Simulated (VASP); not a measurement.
# MoP3 (P1) in VASP: single point with PBE

Aim: the single point of MoP3 with PBE.

All numbers are computed with VASP 6.6.1; they aren't measurements. Logs are shortened: lines on timing, memory, paths and dates and some standing lists are left out, and cuts for length are marked.

## 1. The cell of the first run

The typed cell holds 16 atoms: a = 6.265 Å, b = 6.052 Å, c = 8.595 Å, α = 64.09°, β = 71.29°, γ = 73.45°.

## 2. Single point, PBE (atoms taken out, then relaxed in part)

The input, INCAR:

```
ALGO = Normal ; EDIFF = 1E-6
ENCUT = 500 ; GGA = PE
GGA_COMPAT = False ; ISIF = 2
ISMEAR = 0 ; ISYM = 0
LASPH = True ; LCHARG = False
LREAL = False ; LWAVE = False
NBANDS = 72 ; NELM = 120
PREC = Accurate ; SIGMA = 0.1
```

The input, KPOINTS:

```
k-points
0
Gamma
  4 4 3
```

The input, POSCAR:

```
MoP3
1.0
    2.8837856227     -5.5613263820      0.0710848223
    2.7414283782     -0.4517843329      5.3760907238
   -3.8765568482     -5.0426260195      5.7812768361
Mo P
4 12
Direct
    0.7712068097      0.2165206741      0.0812145506
    0.2550011060      0.5655289923      0.6418458356
    0.1800392381      0.9877444328      0.8576770981
    0.7112200432      0.2630187531      0.4538716845
    0.6549480783      0.5755876691      0.1600568815
    0.7823416580      0.9216895160      0.9607845426
    0.3231033600      0.2315911145      0.5449057107
    0.8179155555      0.9060674638      0.3640707738
    0.1614933542      0.3061592538      0.9616904906
    0.6632535170      0.5775566015      0.5711993835
    0.1779874443      0.7767873800      0.3550934331
    0.8222281134      0.5582575316      0.7725792938
    0.3664999570      0.2610544661      0.1404528063
    0.2960047260      0.6611516831      0.1283984418
    0.0684824224      0.0238017368      0.5867378538
    0.6125718406      0.9419155907      0.7614777996
```

Potentials or basis: VASP PAW PBE potentials, release 64 (Mo_sv, P).

Command:

```bash
$ cat potpaw_PBE.64/Mo_sv/POTCAR potpaw_PBE.64/P/POTCAR > POTCAR
$ mpirun -np 1 vasp_std > vasp.out
```

OUTCAR:

```text
EDIFF = 1E-6
   ENCUT = 500
   GGA = PE
   ISIF = 2
   ISMEAR = 0
   ISYM = 0
   LASPH = True
   LREAL = False
   NELM = 120
   PREC = Accurate

 ion  position               nearest neighbor table
   1  0.771  0.217  0.081-  13 2.38   8 2.38   6 2.40   5 2.40   9 2.45  12 2.54   3 3.05   4 3.23

   2  0.255  0.566  0.642-  11 2.37   7 2.39  10 2.45   9 2.47  15 2.58  12 2.59   3 3.25   4 3.28

   3  0.180  0.988  0.858-   9 2.42   7 2.44   6 2.45  14 2.47  16 2.54  15 2.54   1 3.05   2 3.25

   4  0.711  0.263  0.454-   7 2.34  10 2.43   8 2.45   5 2.47  16 2.51  15 2.60   1 3.23   2 3.28

   5  0.655  0.576  0.160-   6 2.21  14 2.24   1 2.40   4 2.47
   6  0.782  0.922  0.961-   5 2.21  16 2.23   1 2.40   3 2.45
   7  0.323  0.232  0.545-  15 2.15   4 2.34   2 2.39   3 2.44  16 2.71
   8  0.818  0.906  0.364-  11 2.15  10 2.23   1 2.38   4 2.45
   9  0.161  0.306  0.962-  13 2.19   3 2.42   1 2.45   2 2.47  12 2.77
  10  0.663  0.578  0.571-  12 2.21   8 2.23   4 2.43   2 2.45
  11  0.178  0.777  0.355-   8 2.15  14 2.19   2 2.37  15 2.79
  12  0.822  0.558  0.773-  10 2.21  16 2.30   1 2.54   2 2.59   9 2.77
  13  0.366  0.261  0.140-   9 2.19  14 2.30   1 2.38
  14  0.296  0.661  0.128-  11 2.19   5 2.24  13 2.30   3 2.47
  15  0.068  0.024  0.587-   7 2.15   3 2.54   2 2.58   4 2.60  11 2.79  16 2.84
  16  0.613  0.942  0.761-   6 2.23  12 2.30   4 2.51   3 2.54   7 2.71  15 2.84

IMPORTANT INFORMATION: All symmetrisations will be switched off!
NOSYMM: (Re-)initialisation of all symmetry stuff for point group C_1.

----------------------------------------------------------------------------------------

                                     Primitive cell

  volume of cell :     273.5823

  direct lattice vectors                    reciprocal lattice vectors
     2.883785623 -5.561326382  0.071084822     0.089544265 -0.134108382 -0.056931192
     2.741428378 -0.451784333  5.376090724     0.116210423  0.061946728  0.131955364
    -3.876556848 -5.042626020  5.781276836    -0.109166717 -0.055956178  0.050965028

  length of vectors
     6.264952011  6.051602276  8.595285453     0.171009924  0.186425528  0.132837872

  position of ions in fractional coordinates (direct lattice)
     0.771206810  0.216520674  0.081214551
     0.255001106  0.565528992  0.641845836
     0.180039238  0.987744433  0.857677098
     0.711220043  0.263018753  0.453871685
     0.654948078  0.575587669  0.160056881
     0.782341658  0.921689516  0.960784543
[... 8 lines left out ...]
     0.068482422  0.023801737  0.586737854
     0.612571841  0.941915591  0.761477800

  ion indices of the primitive-cell ions
   primitive index   ion index
                 1           1
                 2           2
                 3           3
                 4           4
                 5           5
                 6           6
[... 8 lines left out ...]
                15          15
                16          16

----------------------------------------------------------------------------------------

 KPOINTS: k-points

Automatic generation of k-mesh.
 Grid dimensions read from file:
 generate k-points for:    4    4    3

 Generating k-lattice:

  Cartesian coordinates                     Fractional coordinates (reciprocal lattice)
     0.022386066 -0.033527095 -0.014232798     0.250000000  0.000000000 -0.000000000
     0.029052606  0.015486682  0.032988841    -0.000000000  0.250000000  0.000000000
    -0.036388906 -0.018652059  0.016988343    -0.000000000  0.000000000  0.333333333

  Length of vectors
     0.042752481  0.046606382  0.044279291

  Shift w.r.t. Gamma in fractional coordinates (k-lattice)
     0.000000000  0.000000000  0.000000000

 Subroutine IBZKPT returns following result:
 ===========================================

 Found     26 irreducible k-points:

 Following reciprocal coordinates:
            Coordinates               Weight
  0.000000  0.000000  0.000000      1.000000
  0.250000  0.000000 -0.000000      2.000000
  0.500000  0.000000 -0.000000      1.000000
  0.000000  0.250000  0.000000      2.000000
  0.250000  0.250000 -0.000000      2.000000
  0.500000  0.250000  0.000000      2.000000
[... 16 lines left out ...]
  0.000000 -0.250000  0.333333      2.000000
  0.250000 -0.250000  0.333333      2.000000
 [... further k-points ...]
   k-points           NKPTS =     26   k-points in BZ     NKDIM =     26   number of bands    NBANDS=     72
   number of dos      NEDOS =    301   number of ions     NIONS =     16
   total plane-waves  NPLWV = 147456
   dimension x,y,z NGX =    48 NGY =   48 NGZ =   64
   dimension x,y,z NGXF=    96 NGYF=   96 NGZF=  128
   ions per type =               4  12
   NGX,Y,Z   is equivalent  to a cutoff of  12.74, 13.19, 12.38 a.u.
   NGXF,Y,Z  is equivalent  to a cutoff of  25.47, 26.37, 24.76 a.u.
 SYSTEM =  unknown system
   PREC   = accura    normal or accurate (medium, high low for compatibility)
   ISTART =      0    job   : 0-new  1-cont  2-samecut
   ICHARG =      2    charge: 1-file 2-atom 10-const
   ISPIN  =      1    spin polarized calculation?
   LNONCOLLINEAR =      F non collinear calculations
   LSORBIT =      F    spin-orbit coupling
   LASPH  =      T    aspherical Exc in radial PAW
   ENCUT  =  500.0 eV  36.75 Ry    6.06 a.u.  11.42 11.03 15.67*2*pi/ulx,y,z
   NELM   =    120;   NELMIN=  2; NELMDL= -5     # of ELM steps
   EDIFF  = 0.1E-05   stopping-criterion for ELM
   LREAL  =      F    real-space projection
   EDIFFG = 0.1E-04   stopping-criterion for IOM
   NSW    =      0    number of steps for IOM
   IBRION =     -1    ionic relax: 0-MD 1-quasi-New 2-CG
   NFREE  =      0    steps in history (QN), initial steepest desc. (CG)
   ISIF   =      2    stress and relaxation
   ISYM   =      0    0-nonsym 1-usesym 2-fastsym
   POTIM  = 0.5000    time-step for ionic-motion
   TEBEG  =    0.0;   TEEND  =   0.0 temperature during run
   PSTRESS=    0.0 pullay stress
   NELECT =     116.0000    total number of electrons
   NUPDOWN=      -1.0000    fix difference up-down
   EMIN   =  10.00;   EMAX   =-10.00  energy-range for DOS
   EFERMI =   0.00;   METHOD = LEGACY
   ISMEAR =     0;   SIGMA  =   0.10  broadening in eV -4-tet -1-fermi 0-gaus
   EFERMI_NEDOS =   21; number of points for ismear=-14 and -15
   IALGO  =     38    algorithm
   IMIX   =      4    mixing-type and parameters
     AMIX     =   0.40;   BMIX     =  1.00
     AMIX_MAG =   1.60;   BMIX_MAG =  1.00
  volume/ion in A,a.u.               =      17.10       115.39
  Fermi-wavevector in a.u.,A,eV,Ry     =   1.229886  2.324147 20.580437  1.512619
  Thomas-Fermi vector in A             =   2.364756
   LORBIT       =      0    0 simple, 1 ext, 2 COOP (PROOUT), +10 PAW based schemes
   GGA     = PE    functional components
   LHFCALC =     F    Hartree Fock is set to
   AEXX    =    0.0000 exact exchange contribution
   IVDW    =     0    specifies the selected vdW correction
   LEPSILON=     F    determine dielectric tensor
   LRPA    =     F    only Hartree local field effects (RPA)
 non-spin polarized calculation
 Gauss-broadening in eV      SIGMA  =   0.10
  energy-cutoff  :      500.00
  volume of cell :      273.58
 maximum number of plane-waves:      6964
 NGX is ok and might be reduce to    48

 number of electron     116.0000003 magnetization

 Free energy of the ion-electron system (eV)
  ---------------------------------------------------
  ext. energy  EPLUGINS =         0.00000000
  ---------------------------------------------------
  free energy    TOTEN  =      -110.85124297 eV

  energy without entropy =     -110.83094287  energy(sigma->0) =     -110.84109292

 E-fermi :   8.1432     XC(G=0): -10.9365

 val. band max:        8.1351969521   @ k =   0.2500   0.2500   0.3333
 cond. band min:       8.2015680934   @ k =  -0.2500   0.0000   0.3333
 fundamental gap:      0.0663711413
 Fermi energy:         8.1431757437

 k-point     1 :       0.0000    0.0000    0.0000
  band No.  band energies     occupation
      1     -52.6854      2.00000
      2     -52.6707      2.00000
      3     -52.6602      2.00000
      4     -52.4832      2.00000
      5     -26.9666      2.00000
      6     -26.9117      2.00000
[... 62 lines left out ...]
     69      10.7210      0.00000
     70      10.9317      0.00000

 k-point     2 :       0.2500    0.0000   -0.0000
  band No.  band energies     occupation
      1     -52.6854      2.00000
      2     -52.6707      2.00000
      3     -52.6602      2.00000
      4     -52.4832      2.00000
      5     -26.9656      2.00000
      6     -26.9144      2.00000
[... 62 lines left out ...]
     69      10.6319      0.00000
     70      10.8735      0.00000

 k-point     3 :       0.5000    0.0000   -0.0000
  band No.  band energies     occupation
      1     -52.6854      2.00000
      2     -52.6708      2.00000
      3     -52.6601      2.00000
      4     -52.4832      2.00000
      5     -26.9645      2.00000
      6     -26.9170      2.00000
[... 1522 lines left out ...]
     69      11.0216      0.00000
     70      11.1974      0.00000

 k-point    24 :       0.2500   -0.2500    0.3333
  band No.  band energies     occupation
      1     -52.6852      2.00000
      2     -52.6707      2.00000
      3     -52.6604      2.00000
      4     -52.4832      2.00000
      5     -26.9640      2.00000
      6     -26.9122      2.00000
[... 62 lines left out ...]
     69      10.9445      0.00000
     70      11.1895      0.00000

 [... further k-points ...]

 [bands above 70 left out]

------------------------ aborting loop because EDIFF is reached ----------------------------------------

  FORCE on cell =-STRESS in cart. coord.  units (eV):
  Direction    XX          YY          ZZ          XY          YZ          ZX
  --------------------------------------------------------------------------------------
  -------------------------------------------------------------------------------------
  Total       -0.1750827     -0.2541347     -0.1453493      0.0504396      0.0652554     -0.0711369
  in kB       -1.0253352     -1.4882867     -0.8512079      0.2953891      0.3821544     -0.4165983
  external PRESSURE =      -1.1216099 kB  Pullay stress =       0.0000000 kB

 VOLUME and BASIS-vectors are now :
 -----------------------------------------------------------------------------
  energy-cutoff  :      500.00
  volume of cell :      273.58
      direct lattice vectors                 reciprocal lattice vectors
     2.883785623 -5.561326382  0.071084822     0.089544265 -0.134108382 -0.056931192
     2.741428378 -0.451784333  5.376090724     0.116210423  0.061946728  0.131955364
    -3.876556848 -5.042626020  5.781276836    -0.109166717 -0.055956178  0.050965028

 POSITION                                       TOTAL-FORCE (eV/Angst)
 -----------------------------------------------------------------------------------
      2.50274     -4.79629      1.68838        -0.000607     -0.021251     -0.013819
     -0.20243     -4.91023      6.76915         0.004244     -0.003191      0.000233
     -0.09781     -5.77245     10.28147         0.005215      0.004217     -0.023822
      1.01259     -6.36286      4.08853         0.002140      0.002992      0.004222
      2.84619     -4.70953      4.06630         0.031906      0.040524      0.019537
      1.05832     -9.61214     10.56526        -0.030295      0.038900     -0.029064
[... 8 lines left out ...]
     -2.01178     -3.35031      3.52492         0.034290     -0.021148      0.027560
      1.39681     -7.67210      9.50968        -0.011018     -0.041860      0.003699
 -----------------------------------------------------------------------------------
    total drift:                                0.000327     -0.000506      0.000160

  FREE ENERGIE OF THE ION-ELECTRON SYSTEM (eV)
  ---------------------------------------------------
  free  energy   TOTEN  =      -110.8512429725 eV

  energy  without entropy=     -110.8309428666  energy(sigma->0) =     -110.84109292
```

Run time: 18 min. Hardware: 1 thread of Oxide Virtual Turin-like, shared host; peak memory 0.53 GiB.

Results:

```yaml
Free_energy: -110.8512 eV
Pressure: -0.1 GPa
Largest_force: 0.057 eV/Å
Band_gap_on_the_k_mesh: zero (bands 58 and 59 overlap by 0.03 eV)
```

Forces on the atoms (eV/Å):
```
Mo  -0.001 -0.021 -0.014
Mo   0.004 -0.003  0.000
Mo   0.005  0.004 -0.024
Mo   0.002  0.003  0.004
P    0.032  0.041  0.020
P   -0.030  0.039 -0.029
P   -0.032  0.022 -0.016
P   -0.018 -0.034 -0.025
P    0.008 -0.040  0.022
P    0.026 -0.041  0.030
P   -0.003  0.043 -0.019
P    0.013  0.053  0.001
P   -0.018  0.044  0.010
P   -0.011 -0.046  0.008
P    0.034 -0.021  0.028
P   -0.011 -0.042  0.004
```

Caveat: the cell differs from its parent crystal (atoms taken out, then relaxed in part).

The gap in the log of VASP goes by the Fermi energy; the results here count the filled bands.